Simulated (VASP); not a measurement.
HgTe: single point with PBE

The system is HgTe.

```xyz
2
Lattice="0.0000 3.2892 3.2892 3.2892 0.0000 3.2892 3.2892 3.2892 0.0000" Properties=species:S:1:pos:R:3 pbc="T T T"
Hg    0.0000    0.0000    0.0000
Te    1.6446    1.6446    1.6446
```

```json
{"Program": "VASP 6.6.1", "Task": "single point", "Functional": "PBE", "Potentials or basis": "VASP PAW PBE potentials, release 64 (Hg, Te)", "Cutoff": "500 eV", "k mesh": "4 × 4 × 4, shifted", "Occupations": "fermi-dirac, width 0.02 eV", "Spin": "no spin polarisation", "Dipole correction": "no", "Further INCAR settings": "ALGO = Normal; EDIFF = 1e-06; NBANDS = 16; ISYM = 0"}
```

```
Pressure               : 1.3 GPa
Band gap on the k mesh : 0.76 eV
```

Levels at points of the mesh, in eV from the valence-band top:
```csv
k point,band 7,band 8,band 9,band 10,band 11,band 12
"(0.00, 0.00, 0.12)",-1.69,0.00,0.00,0.76,4.38,4.69
```

Wall time 89 s on 1 thread of Intel Xeon 8481C, on a shared host, peak memory 0.3 GiB.

Caveat: spin-orbit coupling is left out, which moves the levels of the heavy elements; a shifted mesh leaves out Γ, where band edges can lie. A k mesh can miss the band edges.
